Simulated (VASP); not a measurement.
# Na (Im-3m) in VASP: a series of runs

Na is run at these levels: PBEsol; tasks: single point, relaxation of cell and atoms.

All numbers are computed with VASP 6.6.1; they aren't measurements. Logs are shortened: lines on timing, memory, paths and dates and some standing lists are left out, and cuts for length are marked.

## Step 1: The cell of the first run

Symmetry: Im-3m, No. 229, cubic system. Conventional cell: a = 2.336 Å, b = 2.336 Å, c = 2.336 Å, α = 90.00°, β = 90.00°, γ = 90.00°. Within 2.7 Å of Na (site symmetry m-3m) lie 14 Na at 2.02 to 2.34 Å.

## Step 2: Single point, PBEsol

Input file INCAR:

```
SYSTEM = Na
ALGO = Normal
EDIFF = 1E-6
ENCUT = 500
GGA = PS
GGA_COMPAT = .FALSE.
ISIF = 2
ISMEAR = 0
LASPH = .TRUE.
LCHARG = .FALSE.
LREAL = .FALSE.
LWAVE = .FALSE.
NBANDS = 10
NELM = 120
PREC = Accurate
SIGMA = 0.1
```

Input file KPOINTS:

```
k-points
0
G
  22 22 22
  0 0 0
```

Input file POSCAR:

```
Na
1.0
   -1.1678697541      1.1678697541      1.1678697541
    1.1678697541     -1.1678697541      1.1678697541
    1.1678697541      1.1678697541     -1.1678697541
Na
1
Direct
    0.0000000000      0.0000000000      0.0000000000
```

Potentials or basis: VASP PAW PBE potentials, release 64 (Na_pv).

Command:

```sh
> cat potpaw_PBE.64/Na_pv/POTCAR > POTCAR
> mpirun -np 1 vasp_std > vasp.out
```

OUTCAR:

```text
SYSTEM = Na
   EDIFF = 1E-6
   ENCUT = 500
   GGA = PS
   ISIF = 2
   ISMEAR = 0
   LASPH = .TRUE.
   LREAL = .FALSE.
   NELM = 120
   PREC = Accurate

 ion  position               nearest neighbor table
   1  0.000  0.000  0.000-

  LATTYP: Found a body centered cubic cell.
 ALAT       =     2.3357395082

  Lattice vectors:

 A1 = (  -1.1678697541,   1.1678697541,   1.1678697541)
 A2 = (   1.1678697541,  -1.1678697541,   1.1678697541)
 A3 = (   1.1678697541,   1.1678697541,  -1.1678697541)

Analysis of symmetry for initial positions (statically):
=====================================================================
 Subroutine PRICEL returns:
 Original cell was already a primitive cell.

 Routine SETGRP: Setting up the symmetry group for a
 body centered cubic supercell.

 Subroutine GETGRP returns: Found 48 space group operations
 (whereof 48 operations were pure point group operations)
 out of a pool of 48 trial point group operations.

The static configuration has the point symmetry O_h .

Analysis of symmetry for dynamics (positions and initial velocities):
=====================================================================
 Subroutine PRICEL returns:
 Original cell was already a primitive cell.

 Routine SETGRP: Setting up the symmetry group for a
 body centered cubic supercell.

 Subroutine GETGRP returns: Found 48 space group operations
 (whereof 48 operations were pure point group operations)
 out of a pool of 48 trial point group operations.

The dynamic configuration has the point symmetry O_h .

 Subroutine INISYM returns: Found 48 space group operations
 (whereof 48 operations are pure point group operations),
 and found     1 'primitive' translations

----------------------------------------------------------------------------------------

                                     Primitive cell

  volume of cell :       6.3715

  direct lattice vectors                    reciprocal lattice vectors
    -1.167869754  1.167869754  1.167869754     0.000000000  0.428129933  0.428129933
     1.167869754 -1.167869754  1.167869754     0.428129933  0.000000000  0.428129933
     1.167869754  1.167869754 -1.167869754     0.428129933  0.428129933  0.000000000

  length of vectors
     2.022809751  2.022809751  2.022809751     0.605467158  0.605467158  0.605467158

  position of ions in fractional coordinates (direct lattice)
     0.000000000  0.000000000  0.000000000

  ion indices of the primitive-cell ions
   primitive index   ion index
                 1           1

----------------------------------------------------------------------------------------

 KPOINTS: k-points

Automatic generation of k-mesh.
 Grid dimensions read from file:
 generate k-points for:   22   22   22

 Generating k-lattice:

  Cartesian coordinates                     Fractional coordinates (reciprocal lattice)
     0.000000000  0.019460452  0.019460452     0.045454545  0.000000000  0.000000000
     0.019460452  0.000000000  0.019460452     0.000000000  0.045454545  0.000000000
     0.019460452  0.019460452  0.000000000     0.000000000  0.000000000  0.045454545

  Length of vectors
     0.027521234  0.027521234  0.027521234

  Shift w.r.t. Gamma in fractional coordinates (k-lattice)
     0.000000000  0.000000000  0.000000000

 Subroutine IBZKPT returns following result:
 ===========================================

 Found    328 irreducible k-points:

 Following reciprocal coordinates:
            Coordinates               Weight
  0.000000  0.000000  0.000000      1.000000
  0.045455  0.000000  0.000000     12.000000
  0.090909  0.000000  0.000000     12.000000
  0.136364  0.000000  0.000000     12.000000
  0.181818  0.000000  0.000000     12.000000
  0.227273  0.000000  0.000000     12.000000
[... 16 lines left out ...]
  0.090909  0.090909  0.000000     24.000000
  0.136364  0.090909  0.000000     48.000000
 [... further k-points ...]
   k-points           NKPTS =    328   k-points in BZ     NKDIM =    328   number of bands    NBANDS=     10
   number of dos      NEDOS =    301   number of ions     NIONS =      1
   total plane-waves  NPLWV =   4096
   dimension x,y,z NGX =    16 NGY =   16 NGZ =   16
   dimension x,y,z NGXF=    32 NGYF=   32 NGZF=   32
   ions per type =               1
   NGX,Y,Z   is equivalent  to a cutoff of  13.15, 13.15, 13.15 a.u.
   NGXF,Y,Z  is equivalent  to a cutoff of  26.30, 26.30, 26.30 a.u.
 SYSTEM =  Na
   PREC   = accura    normal or accurate (medium, high low for compatibility)
   ISTART =      0    job   : 0-new  1-cont  2-samecut
   ICHARG =      2    charge: 1-file 2-atom 10-const
   ISPIN  =      1    spin polarized calculation?
   LNONCOLLINEAR =      F non collinear calculations
   LSORBIT =      F    spin-orbit coupling
   LASPH  =      T    aspherical Exc in radial PAW
   ENCUT  =  500.0 eV  36.75 Ry    6.06 a.u.   3.69  3.69  3.69*2*pi/ulx,y,z
   NELM   =    120;   NELMIN=  2; NELMDL= -5     # of ELM steps
   EDIFF  = 0.1E-05   stopping-criterion for ELM
   LREAL  =      F    real-space projection
   EDIFFG = 0.1E-04   stopping-criterion for IOM
   NSW    =      0    number of steps for IOM
   IBRION =     -1    ionic relax: 0-MD 1-quasi-New 2-CG
   NFREE  =      0    steps in history (QN), initial steepest desc. (CG)
   ISIF   =      2    stress and relaxation
   ISYM   =      2    0-nonsym 1-usesym 2-fastsym
   POTIM  = 0.5000    time-step for ionic-motion
   TEBEG  =    0.0;   TEEND  =   0.0 temperature during run
   PSTRESS=    0.0 pullay stress
   NELECT =       7.0000    total number of electrons
   NUPDOWN=      -1.0000    fix difference up-down
   EMIN   =  10.00;   EMAX   =-10.00  energy-range for DOS
   EFERMI =   0.00;   METHOD = LEGACY
   ISMEAR =     0;   SIGMA  =   0.10  broadening in eV -4-tet -1-fermi 0-gaus
   EFERMI_NEDOS =   21; number of points for ismear=-14 and -15
   IALGO  =     38    algorithm
   IMIX   =      4    mixing-type and parameters
     AMIX     =   0.40;   BMIX     =  1.00
     AMIX_MAG =   1.60;   BMIX_MAG =  1.00
  volume/ion in A,a.u.               =       6.37        43.00
  Fermi-wavevector in a.u.,A,eV,Ry     =   1.689247  3.192214 38.824969  2.853555
  Thomas-Fermi vector in A             =   2.771408
   LORBIT       =      0    0 simple, 1 ext, 2 COOP (PROOUT), +10 PAW based schemes
   GGA     = PS    functional components
   LHFCALC =     F    Hartree Fock is set to
   AEXX    =    0.0000 exact exchange contribution
   IVDW    =     0    specifies the selected vdW correction
   LEPSILON=     F    determine dielectric tensor
   LRPA    =     F    only Hartree local field effects (RPA)
 non-spin polarized calculation
 Gauss-broadening in eV      SIGMA  =   0.10
  energy-cutoff  :      500.00
  volume of cell :        6.37
 maximum number of plane-waves:       177
   NGX =  7   NGY =  7   NGZ =  7

 number of electron       6.9999996 magnetization

 Free energy of the ion-electron system (eV)
  ---------------------------------------------------
  ext. energy  EPLUGINS =         0.00000000
  ---------------------------------------------------
  free energy    TOTEN  =         6.99326758 eV

  energy without entropy =        6.99429544  energy(sigma->0) =        6.99378151

 E-fermi :  16.4557     XC(G=0): -13.9497

 val. band max:       16.4485950852   @ k =  -0.3182   0.3182   0.3182
 cond. band min:      16.4787422461   @ k =   0.2727   0.2273   0.0000
 fundamental gap:      0.0301471609
 Fermi energy:        16.4556855123

 k-point     1 :       0.0000    0.0000    0.0000
  band No.  band energies     occupation
      1     -12.7137      2.00000
      2     -12.7137      2.00000
      3     -12.7137      2.00000
      4       7.3499      2.00000
      5      42.4249      0.00000
      6      42.4249      0.00000
      7      42.4249      0.00000
      8      44.0155      0.00000
      9      45.9933      0.00000
     10      45.9933      0.00000

 k-point     2 :       0.0455    0.0000    0.0000
  band No.  band energies     occupation
      1     -12.8173      2.00000
      2     -12.7350      2.00000
      3     -12.7159      2.00000
      4       7.5028      2.00000
      5      41.2588      0.00000
      6      41.5694      0.00000
      7      42.5368      0.00000
      8      44.0155      0.00000
      9      44.6429      0.00000
     10      45.0774      0.00000

 k-point     3 :       0.0909    0.0000    0.0000
  band No.  band energies     occupation
      1     -13.1138      2.00000
      2     -12.7969      2.00000
      3     -12.7224      2.00000
      4       7.9471      2.00000
      5      38.3668      0.00000
      6      39.9149      0.00000
      7      42.8642      0.00000
      8      43.8025      0.00000
      9      44.0147      0.00000
     10      44.4745      0.00000

 k-point     4 :       0.1364    0.0000    0.0000
  band No.  band energies     occupation
      1     -13.5643      2.00000
      2     -12.8939      2.00000
      3     -12.7328      2.00000
      4       8.6453      2.00000
      5      35.2757      0.00000
      6      38.1949      0.00000
      7      42.6937      0.00000
      8      43.3853      0.00000
      9      44.0130      0.00000
     10      44.8547      0.00000

 k-point     5 :       0.1818    0.0000    0.0000
  band No.  band energies     occupation
      1     -14.1166      2.00000
      2     -13.0171      2.00000
      3     -12.7463      2.00000
      4       9.5472      2.00000
      5      32.3617      0.00000
      6      36.6007      0.00000
      7      41.7977      0.00000
      8      44.0110      0.00000
      9      44.0640      0.00000
     10      45.4474      0.00000

 k-point     6 :       0.2273    0.0000    0.0000
  band No.  band energies     occupation
      1     -14.7158      2.00000
      2     -13.1560      2.00000
      3     -12.7621      2.00000
      4      10.6011      2.00000
      5      29.6933      0.00000
      6      35.1887      0.00000
      7      41.1131      0.00000
      8      44.0084      0.00000
      9      44.8510      0.00000
     10      46.1403      0.00000
[... 183 lines left out ...]
 k-point    21 :       0.4091    0.0455    0.0000
  band No.  band energies     occupation
      1     -16.7736      2.00000
      2     -13.7062      2.00000
      3     -12.8570      2.00000
      4      16.2507      1.99626
      5      20.7236      0.00000
      6      31.0764      0.00000
      7      40.3107      0.00000
      8      43.9921      0.00000
      9      47.1909      0.00000
     10      49.0673      0.00000

 k-point    22 :       0.4545    0.0455    0.0000
  band No.  band energies     occupation
      1     -16.9175      2.00000
      2     -13.7467      2.00000
      3     -12.8622      2.00000
      4      17.4634      0.00000
      5      19.3543      0.00000
      6      30.8646      0.00000
      7      40.2825      0.00000
      8      43.9904      0.00000
      9      47.2717      0.00000
     10      49.2551      0.00000

 k-point    23 :       0.0909    0.0909    0.0000
  band No.  band energies     occupation
      1     -13.7971      2.00000
      2     -12.9034      2.00000
      3     -12.8003      2.00000
      4       9.0439      2.00000
      5      34.4917      0.00000
      6      36.2284      0.00000
      7      42.7132      0.00000
      8      43.6055      0.00000
      9      44.0169      0.00000
     10      46.3010      0.00000

 k-point    24 :       0.1364    0.0909    0.0000
  band No.  band energies     occupation
      1     -14.2931      2.00000
      2     -13.0290      2.00000
      3     -12.8319      2.00000
      4       9.9173      2.00000
      5      32.0028      0.00000
      6      34.6349      0.00000
      7      42.4055      0.00000
      8      43.9903      0.00000
      9      44.1891      0.00000
     10      46.8702      0.00000

 [... further k-points ...]

------------------------ aborting loop because EDIFF is reached ----------------------------------------

  FORCE on cell =-STRESS in cart. coord.  units (eV):
  Direction    XX          YY          ZZ          XY          YZ          ZX
  --------------------------------------------------------------------------------------
  -------------------------------------------------------------------------------------
  Total       16.0865831     16.0865831     16.0865831      0.0000000      0.0000000      0.0000000
  in kB     4045.1177247   4045.1177247   4045.1177247      0.0000000      0.0000000      0.0000000
  external PRESSURE =    4045.1177247 kB  Pullay stress =       0.0000000 kB

 VOLUME and BASIS-vectors are now :
 -----------------------------------------------------------------------------
  energy-cutoff  :      500.00
  volume of cell :        6.37
      direct lattice vectors                 reciprocal lattice vectors
    -1.167869754  1.167869754  1.167869754     0.000000000  0.428129933  0.428129933
     1.167869754 -1.167869754  1.167869754     0.428129933  0.000000000  0.428129933
     1.167869754  1.167869754 -1.167869754     0.428129933  0.428129933  0.000000000

 POSITION                                       TOTAL-FORCE (eV/Angst)
 -----------------------------------------------------------------------------------
      0.00000      0.00000      0.00000         0.000000     -0.000000      0.000000
 -----------------------------------------------------------------------------------
    total drift:                                0.000000      0.000000     -0.000000

  FREE ENERGIE OF THE ION-ELECTRON SYSTEM (eV)
  ---------------------------------------------------
  free  energy   TOTEN  =         6.9932675793 eV

  energy  without entropy=        6.9942954396  energy(sigma->0) =        6.99378151
```

Run time: 9.3 s. Hardware: 1 thread of Intel Xeon 8481C, shared host; peak memory 0.12 GiB.

What came out:

```
Free energy            : 6.9933 eV
Pressure               : 404.5 GPa
Band gap on the k mesh : zero (an odd number of electrons rules out a gap without spin polarisation)
```

Caveat: atoms lie so close that the PAW spheres overlap strongly, which falsifies energies and pressures; the cell stands under pressure; the PAW data sets were made with another functional, which shifts forces and pressure a little.

[end of part 1 of 4]

The gap in the log of VASP goes by the Fermi energy; the results here count the filled bands.